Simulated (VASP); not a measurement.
# Cr (Fd-3m) in VASP: a series of runs

Runs on Cr. Level: PBE. Tasks: single point, relaxation of cell and atoms.

All numbers are computed with VASP 6.6.1; they aren't measurements. Logs are shortened: lines on timing, memory, paths and dates and some standing lists are left out, and cuts for length are marked.

## 1. The cell of the first run

The structure is cubic, space group Fd-3m (No. 227). The conventional cell has a = 5.094 Å, b = 5.094 Å, c = 5.094 Å, α = 90.00°, β = 90.00°, γ = 90.00°. Cr (site symmetry -43m) has 4 Cr at 2.21 Å within 2.9 Å.

## 2. Single point, PBE

INCAR

```
ALGO = Fast ; EDIFF = 1E-6
ENCUT = 520 ; GGA = PE
ISIF = 2 ; ISMEAR = 0
LASPH = T ; LCHARG = F
LREAL = F ; LWAVE = F
NBANDS = 19 ; NELM = 80
PREC = Accurate ; SIGMA = 0.1
```

KPOINTS

```
k-points
0
Gamma
  6 6 6
```

POSCAR

```
Cr
1.0
    0.0000000000      2.5469361536      2.5469361536
    2.5469361536      0.0000000000      2.5469361536
    2.5469361536      2.5469361536      0.0000000000
Cr
2
Direct
    0.5000000000      0.5000000000      0.5000000000
    0.7500000000      0.7500000000      0.7500000000
```

Potentials or basis: VASP PAW PBE potentials, release 64 (Cr_pv).

The run is started by

```console
$ cat potpaw_PBE.64/Cr_pv/POTCAR > POTCAR
$ mpirun -np 1 vasp_std > vasp.out
```

OUTCAR:

```text
EDIFF = 1E-6
   ENCUT = 520
   GGA = PE
   ISIF = 2
   ISMEAR = 0
   LASPH = T
   LREAL = F
   NELM = 80
   PREC = Accurate

 ion  position               nearest neighbor table
   1  0.500  0.500  0.500-   2 2.21   2 2.21   2 2.21   2 2.21
   2  0.750  0.750  0.750-   1 2.21   1 2.21   1 2.21   1 2.21

  LATTYP: Found a face centered cubic cell.
 ALAT       =     5.0938723072

  Lattice vectors:

 A1 = (   0.0000000000,   2.5469361536,   2.5469361536)
 A2 = (   2.5469361536,   0.0000000000,   2.5469361536)
 A3 = (   2.5469361536,   2.5469361536,   0.0000000000)

Analysis of symmetry for initial positions (statically):
=====================================================================
 Subroutine PRICEL returns:
 Original cell was already a primitive cell.

 Routine SETGRP: Setting up the symmetry group for a
 face centered cubic supercell.

 Subroutine GETGRP returns: Found 48 space group operations
 (whereof 24 operations were pure point group operations)
 out of a pool of 48 trial point group operations.

The static configuration has the point symmetry T_d .
 The point group associated with its full space group is O_h .

Analysis of symmetry for dynamics (positions and initial velocities):
=====================================================================
 Subroutine PRICEL returns:
 Original cell was already a primitive cell.

 Routine SETGRP: Setting up the symmetry group for a
 face centered cubic supercell.

 Subroutine GETGRP returns: Found 48 space group operations
 (whereof 24 operations were pure point group operations)
 out of a pool of 48 trial point group operations.

The dynamic configuration has the point symmetry T_d .
 The point group associated with its full space group is O_h .

 Subroutine INISYM returns: Found 48 space group operations
 (whereof 24 operations are pure point group operations),
 and found     1 'primitive' translations

----------------------------------------------------------------------------------------

                                     Primitive cell

  volume of cell :      33.0434

  direct lattice vectors                    reciprocal lattice vectors
     0.000000000  2.546936154  2.546936154    -0.196314305  0.196314305  0.196314305
     2.546936154  0.000000000  2.546936154     0.196314305 -0.196314305  0.196314305
     2.546936154  2.546936154  0.000000000     0.196314305  0.196314305 -0.196314305

  length of vectors
     3.601911651  3.601911651  3.601911651     0.340026350  0.340026350  0.340026350

  position of ions in fractional coordinates (direct lattice)
     0.500000000  0.500000000  0.500000000
     0.750000000  0.750000000  0.750000000

  ion indices of the primitive-cell ions
   primitive index   ion index
                 1           1
                 2           2

----------------------------------------------------------------------------------------

 KPOINTS: k-points

Automatic generation of k-mesh.
 Grid dimensions read from file:
 generate k-points for:    6    6    6

 Generating k-lattice:

  Cartesian coordinates                     Fractional coordinates (reciprocal lattice)
    -0.032719051  0.032719051  0.032719051     0.166666667  0.000000000  0.000000000
     0.032719051 -0.032719051  0.032719051     0.000000000  0.166666667  0.000000000
     0.032719051  0.032719051 -0.032719051     0.000000000  0.000000000  0.166666667

  Length of vectors
     0.056671058  0.056671058  0.056671058

  Shift w.r.t. Gamma in fractional coordinates (k-lattice)
     0.000000000  0.000000000  0.000000000

 Subroutine IBZKPT returns following result:
 ===========================================

 Found     16 irreducible k-points:

 Following reciprocal coordinates:
            Coordinates               Weight
  0.000000  0.000000  0.000000      1.000000
  0.166667  0.000000  0.000000      8.000000
  0.333333  0.000000  0.000000      8.000000
  0.500000  0.000000  0.000000      4.000000
  0.166667  0.166667  0.000000      6.000000
  0.333333  0.166667  0.000000     24.000000
[... 8 lines left out ...]
 -0.333333  0.333333  0.166667     24.000000
 -0.333333  0.500000  0.166667     12.000000
   k-points           NKPTS =     16   k-points in BZ     NKDIM =     16   number of bands    NBANDS=     19
   number of dos      NEDOS =    301   number of ions     NIONS =      2
   total plane-waves  NPLWV =  21952
   dimension x,y,z NGX =    28 NGY =   28 NGZ =   28
   dimension x,y,z NGXF=    56 NGYF=   56 NGZF=   56
   ions per type =               2
   NGX,Y,Z   is equivalent  to a cutoff of  12.92, 12.92, 12.92 a.u.
   NGXF,Y,Z  is equivalent  to a cutoff of  25.85, 25.85, 25.85 a.u.
 SYSTEM =  unknown system
   PREC   = accura    normal or accurate (medium, high low for compatibility)
   ISTART =      0    job   : 0-new  1-cont  2-samecut
   ICHARG =      2    charge: 1-file 2-atom 10-const
   ISPIN  =      1    spin polarized calculation?
   LNONCOLLINEAR =      F non collinear calculations
[... 126 lines left out ...]
      5     -35.4606      2.00000
      6     -35.4542      2.00000
[... 11 lines left out ...]
     18      13.3808      0.00000
     19      15.5632      0.00000

 k-point     7 :       0.5000    0.1667    0.0000
  band No.  band energies     occupation
      1     -36.5346      2.00000
      2     -36.4923      2.00000
      3     -36.2552      2.00000
      4     -35.6945      2.00000
      5     -35.4413      2.00000
      6     -35.4082      2.00000
[... 11 lines left out ...]
     18      10.4737      0.00000
     19      14.9188      0.00000

 k-point     8 :      -0.3333    0.1667    0.0000
  band No.  band energies     occupation
      1     -36.5345      2.00000
      2     -36.4661      2.00000
      3     -36.2755      2.00000
      4     -35.6725      2.00000
      5     -35.4676      2.00000
      6     -35.4084      2.00000
[... 11 lines left out ...]
     18      11.3131      0.00000
     19      14.2837      0.00000

 k-point     9 :      -0.1667    0.1667    0.0000
  band No.  band energies     occupation
      1     -36.4745      2.00000
      2     -36.4174      2.00000
      3     -36.3266      2.00000
      4     -35.6178      2.00000
      5     -35.5169      2.00000
      6     -35.4638      2.00000
[... 11 lines left out ...]
     18      14.7603      0.00000
     19      14.9138      0.00000

 k-point    10 :       0.3333    0.3333    0.0000
  band No.  band energies     occupation
      1     -36.5221      2.00000
      2     -36.5221      2.00000
      3     -36.1772      2.00000
      4     -35.7796      2.00000
      5     -35.4118      2.00000
      6     -35.4118      2.00000
[... 11 lines left out ...]
     18      13.6635      0.00000
     19      13.6636      0.00000

 k-point    11 :       0.5000    0.3333    0.0000
  band No.  band energies     occupation
      1     -36.5661      2.00000
      2     -36.5415      2.00000
      3     -36.0981      2.00000
      4     -35.8585      2.00000
      5     -35.3920      2.00000
      6     -35.3730      2.00000
[... 11 lines left out ...]
     18      11.0463      0.00000
     19      12.0079      0.00000

 k-point    12 :      -0.3333    0.3333    0.0000
  band No.  band energies     occupation
      1     -36.5845      2.00000
      2     -36.5151      2.00000
      3     -36.1375      2.00000
      4     -35.8127      2.00000
      5     -35.4182      2.00000
      6     -35.3611      2.00000
[... 11 lines left out ...]
     18      10.7585      0.00000
     19      11.2933      0.00000

 k-point    13 :       0.5000    0.5000    0.0000
  band No.  band energies     occupation
      1     -36.5645      2.00000
      2     -36.5645      2.00000
      3     -35.9818      2.00000
      4     -35.9818      2.00000
      5     -35.3689      2.00000
      6     -35.3689      2.00000
[... 11 lines left out ...]
     18      10.3727      0.00000
     19      11.8792      0.00000

 k-point    14 :       0.5000    0.3333    0.1667
  band No.  band energies     occupation
      1     -36.5505      2.00000
      2     -36.5052      2.00000
      3     -36.1893      2.00000
      4     -35.7608      2.00000
      5     -35.4297      2.00000
      6     -35.3906      2.00000
[... 11 lines left out ...]
     18      12.3585      0.00000
     19      12.5597      0.00000

 k-point    15 :      -0.3333    0.3333    0.1667
  band No.  band energies     occupation
      1     -36.5755      2.00000
      2     -36.5273      2.00000
      3     -36.1301      2.00000
      4     -35.8192      2.00000
      5     -35.4083      2.00000
      6     -35.3687      2.00000
[... 11 lines left out ...]
     18      10.1381      0.00000
     19      12.6189      0.00000

 k-point    16 :      -0.3333    0.5000    0.1667
  band No.  band energies     occupation
      1     -36.5675      2.00000
      2     -36.5675      2.00000
      3     -35.9768      2.00000
      4     -35.9768      2.00000
      5     -35.3711      2.00000
      6     -35.3711      2.00000
[... 11 lines left out ...]
     18      10.4185      0.00000
     19      11.0902      0.00000

------------------------ aborting loop because EDIFF is reached ----------------------------------------

  FORCE on cell =-STRESS in cart. coord.  units (eV):
  Direction    XX          YY          ZZ          XY          YZ          ZX
  --------------------------------------------------------------------------------------
  -------------------------------------------------------------------------------------
  Total        0.0977876      0.0977876      0.0977876      0.0000000     -0.0000000     -0.0000000
  in kB        4.7414408      4.7414408      4.7414408      0.0000000     -0.0000000     -0.0000000
  external PRESSURE =       4.7414408 kB  Pullay stress =       0.0000000 kB

 VOLUME and BASIS-vectors are now :
 -----------------------------------------------------------------------------
  energy-cutoff  :      520.00
  volume of cell :       33.04
      direct lattice vectors                 reciprocal lattice vectors
     0.000000000  2.546936154  2.546936154    -0.196314305  0.196314305  0.196314305
     2.546936154  0.000000000  2.546936154     0.196314305 -0.196314305  0.196314305
     2.546936154  2.546936154  0.000000000     0.196314305  0.196314305 -0.196314305

 POSITION                                       TOTAL-FORCE (eV/Angst)
 -----------------------------------------------------------------------------------
      2.54694      2.54694      2.54694         0.000000      0.000000      0.000000
      3.82040      3.82040      3.82040        -0.000000     -0.000000     -0.000000
 -----------------------------------------------------------------------------------
    total drift:                                0.000000      0.000000      0.000000

  FREE ENERGIE OF THE ION-ELECTRON SYSTEM (eV)
  ---------------------------------------------------
  free  energy   TOTEN  =       -14.7400495402 eV

  energy  without entropy=      -14.7206091862  energy(sigma->0) =      -14.73032936
```

Wall time 16 s (1 thread of Intel Xeon Platinum 8488C (Sapphire Rapids), shared host); peak memory 0.14 GiB.

What came out:

```
Free energy            : -14.7400 eV
Pressure               : 0.5 GPa
Band gap on the k mesh : zero (band 12 reaches 6.51 eV, above the bottom of band 13 at 6.03 eV)
```

Levels at points of the mesh, in eV from the Fermi level:
```csv
k point,band 10,band 11,band 12,band 13,band 14,band 15
"(0.00, 0.00, 0.00)",-1.04,-1.04,-1.04,1.08,1.08,1.08
"(0.50, 0.00, 0.00)",-1.42,-1.07,-1.07,-0.02,1.83,1.83
"(0.50, 0.50, 0.00)",-0.97,-0.08,-0.08,0.77,0.77,3.00
```

Caveat: the run has no spin polarisation. Spin polarisation is off, so any magnetic state and its effect on volume and gap are missing.

[end of part 1 of 2]
